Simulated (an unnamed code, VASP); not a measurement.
# Two plane-wave programs on TlBr

```xyz
2
Lattice="4.0064 0.0000 0.0000 0.0000 4.0064 0.0000 0.0000 0.0000 4.0064" Properties=species:S:1:pos:R:3 pbc="T T T"
Tl    0.0000    0.0000    0.0000
Br    2.0032    2.0032    2.0032
```

Alike in both runs: task single point; functional LDA; k mesh 7 × 7 × 7; occupations fermi-dirac, width 0.05 eV; no spin polarisation.

|  | VASP | unnamed code |
| --- | --- | --- |
| version | VASP 6.6.1 | unnamed code |
| potentials or method | VASP PAW LDA potentials, release 64 (Tl_d, Br) | unnamed-code PAW |
| plane-wave cutoff (eV) | 500 | 420 |
| valence electrons in the cell | 20 | 20 |

The unnamed code gave:

```
gap on the k mesh at the Fermi level (eV) : 2.16
least direct gap on the mesh (eV)         : 2.16
pressure (GPa)                            : -3.1
```

Task: Estimate VASP's values.

Result: gap on the k mesh at the Fermi level (eV): 2.14; least direct gap on the mesh (eV): 2.14; pressure (GPa): -3.1.

LDA's correlation is that of Perdew and Zunger in VASP and of Perdew and Wang (1992) in the unnamed code.

Neither program's run includes spin-orbit coupling. Noted on the unnamed code's run: odd divisions of the mesh miss points on the zone boundary, where band edges often lie, so the gap on the mesh can be too wide.

Run times:

|  | VASP | unnamed code |
| --- | --- | --- |
| wall time | not given | 0.94 s |
| run on | 1 core | 1 thread |
| processor | Intel Xeon 8259CL | Intel Xeon at 2.3 GHz |
| launch command | `mpirun -np 1 vasp_std > vasp.out` | `dft run input.yaml --threads 1 --pin off --max-ram 3584MiB --backend cpu --events-out ev --progress --plain --runs-dir out` |

Each run was timed once on a host shared with other jobs, which can slow it. A time includes anything else that the run computed. The unnamed code was a development build. These times show the scale of the cost.
